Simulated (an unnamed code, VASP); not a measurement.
**Si2Ge3 in VASP and in the unnamed code**

The input INCAR:

```
SYSTEM = Si2Ge3
ALGO = Normal ; EDIFF = 1E-6
EDIFFG = -0.04 ; ENCUT = 600
GGA = PE ; IBRION = 2
ISIF = 3 ; ISMEAR = 0
LASPH = .TRUE. ; LCHARG = .FALSE.
LREAL = .FALSE. ; LWAVE = .FALSE.
NELM = 100 ; NSW = 90
PREC = Accurate ; SIGMA = 0.1
```

KPOINTS

```
k-points
0
G
  6 6 2
  0 0 0
```

The input POSCAR:

```
Si2Ge3
1.0
    3.4898853602      0.0000000000      0.0000000000
    0.0000000000      3.4898853602      0.0000000000
    0.0000000000      0.0000000000      7.8882439886
Si Ge
2 3
Direct
    0.0000000000      0.0000000000      0.6504181704
    0.0000000000      0.0000000000      0.3495818296
    0.5000000000      0.5000000000      0.2380657733
    0.5000000000      0.5000000000      0.7619342267
    0.0000000000      0.0000000000      0.0000000000
```

Input for the unnamed code:

```yaml
crystal:
  lattice:
    - [3.4898853602, 0.0, 0.0]
    - [0.0, 3.4898853602, 0.0]
    - [0.0, 0.0, 7.8882439886]
  atoms:
    - { symbol: Si, position: [0.0, 0.0, 0.6504181704] }
    - { symbol: Si, position: [0.0, 0.0, 0.3495818296] }
    - { symbol: Ge, position: [0.5, 0.5, 0.2380657733] }
    - { symbol: Ge, position: [0.5, 0.5, 0.7619342267] }
    - { symbol: Ge, position: [0.0, 0.0, 0.0] }
basis:
  ecutwfc: 420
kpoints:
  mp_grid: { grid: [6, 6, 2] }
hamiltonian:
  xc: pbe
scf:
  occupations: { method: gaussian, width: 0.1 }
  lower_state_search: "off"
output:
  forces: true
  stress: true
  eigenvalues: true
relax:
  adjacent_minimum: "off"
  f_tol: 0.04
  max_steps: 70
  cell: { stress_tol: 0.4 }
```

Alike in both runs: task relaxation of cell and atoms; functional PBE; k mesh 6 × 6 × 2; occupations gaussian, width 0.1 eV; no spin polarisation.

```csv
,VASP,unnamed code
version,VASP 6.6.1,unnamed code
potentials or method,"VASP PAW PBE potentials, release 64 (Si, Ge_d)","scalar-relativistic, plane waves, PAW"
plane-wave cutoff (eV),600,420
valence electrons in the cell,50,50
```

```csv
,VASP,unnamed code,unnamed code less VASP
"gap on the k mesh at the Fermi level, each at its own relaxed structure (eV)",none,none,-
relaxed volume (Å³/atom),18.94,18.89,-0.058
relaxed length of the cell vector where the two differ most in proportion (Å),8.104,8.084,-0.0203
```

A gap of «none» marks a metal or a gap that the smearing closes.

The k mesh is coarse, so the values compare programs but aren't converged.

Run times:

- unnamed code: 16 s of wall time on 1 thread of an Arm Neoverse V2, started by `dft run input.yaml --threads 1 --pin off --max-ram 2560MiB --backend cpu --events-out ev --progress --plain --runs-dir out`.

Each time is that of a single run on a shared host, so it is rough. The unnamed code's time covers its whole relaxation, of 6 steps. The unnamed code was a development build.
